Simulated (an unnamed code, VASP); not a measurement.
Ta6N6O in VASP and in the unnamed code

```xyz
13
Lattice="5.1873 0.0000 0.0000 -2.5937 4.4924 0.0000 0.0000 0.0000 5.8095" Properties=species:S:1:pos:R:3 pbc="T T T"
Ta   -0.0118   -0.0215   -0.0664
Ta    0.0040    3.0591    1.4443
Ta    2.6482    1.5325    1.4443
Ta   -0.0118   -0.0215    2.9550
Ta    0.0100    2.9748    4.3491
Ta    2.5722    1.4955    4.3491
N     2.0770   -0.0329   -0.0493
N     1.5866    2.7469   -0.0297
N    -1.0660    1.7817   -0.0493
N     2.0770   -0.0329    2.9379
N     1.5866    2.7469    2.9184
N    -1.0660    1.7817    2.9379
O     0.6538    1.1313    1.4443
```

Alike in both runs: functional PBEsol; k mesh 4 × 4 × 3; occupations fermi-dirac, width 0.5 eV; no spin polarisation.

The unnamed code relaxed the structure, and its values are those at the end. VASP's run is a single point on that final structure, the one shown.

```csv
,VASP,unnamed code
version,VASP 6.6.1,unnamed code
potentials or method,"VASP PAW PBE potentials, release 64 (Ta_pv, N, O)",plane-wave PAW DFT
plane-wave cutoff (eV),520,420
valence electrons in the cell,102,114
```

VASP gave:

| Quantity | Value |
| --- | --- |
| rms of the force components (eV/Å) | 0.021 |

**Question.** What did the unnamed code give for the same quantities?

**Answer.** rms of the force components (eV/Å): 0.005.

VASP's potentials were made for PBE, not for PBEsol, and the unnamed code warns of the same on its side. VASP's potentials hold 102 valence electrons a cell and the unnamed code's 114, so a difference there can come from the potentials and not from the codes.

Neither program's run includes spin-orbit coupling.

Time and hardware:

- unnamed code: 11 s of wall time on 4 threads of an Intel Xeon 6975P-C (Granite Rapids), started by `dft run input.yaml --threads 4 --pin off --max-ram 9420MiB --backend cpu --events-out ev --progress --plain --runs-dir out`.

Each run was timed once on a shared host, so it is rough. The unnamed code's time covers its whole relaxation, of 5 steps. The unnamed code was a development build. These times show the scale of the cost.
